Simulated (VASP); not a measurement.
## Au: single point with PBE

Au:

```
CELL_PARAMETERS angstrom
0.00000 1.99233 1.99233
1.99233 0.00000 1.99233
1.99233 1.99233 0.00000
ATOMIC_POSITIONS crystal
Au 0.00000 0.00000 0.00000
```

```json
{
  "Program": "VASP 6.6.1",
  "Task": "single point",
  "Functional": "PBE",
  "Potentials or basis": "VASP PAW PBE potentials, release 64 (Au)",
  "Cutoff": "500 eV",
  "k mesh": "18 × 18 × 18",
  "Occupations": "gaussian, width 0.1 eV",
  "Spin": "no spin polarisation",
  "Dipole correction": "no",
  "Further INCAR settings": "ALGO = Normal; EDIFF = 1e-06; NBANDS = 12"
}
```

- Pressure: 25.7 GPa
- Band gap on the k mesh: zero (an odd number of electrons rules out a gap without spin polarisation)

Levels at points of the mesh, in eV from the Fermi level:
```
           k point  band 2  band 3  band 4  band 5  band 6  band 7  band 8  band 9  band 10  band 11
(0.00, 0.00, 0.00)   -5.14   -5.14   -5.14   -3.41   -3.41   14.37   18.80   18.80    18.80    23.95
(0.50, 0.00, 0.00)   -5.19   -5.19   -2.04   -2.04   -1.34    3.48   13.84   17.66    17.66    26.07
(0.50, 0.50, 0.00)   -7.47   -2.09   -1.67   -1.67    0.79    6.40   10.20   10.20    18.03    20.87
```

It took 19 s on 1 thread of Intel Xeon 8481C, on a shared host, peak memory 0.17 GiB.

Caveat: the cell stands under pressure; spin-orbit coupling is left out, which moves the levels of the heavy elements.
